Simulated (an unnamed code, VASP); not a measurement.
# Two plane-wave programs on Co2Si

```
Co Si
1.0
     3.88824    0.00000    0.00000
    -1.94412    3.36732    0.00000
     0.00000    0.00000    4.89404
Co Si
4 2
Direct
  0.66667 0.33333 0.25000
  0.00000 0.00000 0.50000
  0.00000 0.00000 0.00000
  0.33333 0.66667 0.75000
  0.33333 0.66667 0.25000
  0.66667 0.33333 0.75000
```

Alike in both runs: functional PBE; k mesh 12 × 12 × 8; occupations gaussian, width 0.1 eV; no spin polarisation.

The unnamed code relaxed the structure, and its values are those at the end. VASP's run is a single point on that final structure, the one shown.

```csv
,VASP,unnamed code
version,VASP 6.6.1,unnamed code
potentials or method,"VASP PAW PBE potentials, release 64 (Co, Si)","scalar-relativistic, plane waves, PAW"
plane-wave cutoff (eV),520,420
valence electrons in the cell,44,76
```

```csv
,VASP,unnamed code,unnamed code less VASP
gap on the k mesh at the Fermi level (eV),none,none,-
pressure (GPa),-0.1,0.0,+0.06
```

A gap of «none» marks a metal or a gap that the smearing closes. VASP's potentials hold 44 valence electrons a cell and the unnamed code's 76, so a difference there can come from the potentials and not from the codes.

Run times:

- unnamed code: 94 s of wall time on 1 thread of an Arm Neoverse V1, started by `dft run input.yaml --threads 1 --pin off --max-ram 2560MiB --backend cpu --events-out ev --progress --plain --runs-dir out`.

Each time is that of a single run on a host shared with other jobs, which can slow it. The unnamed code's time covers its whole relaxation, of 5 steps. The unnamed code was a development build.
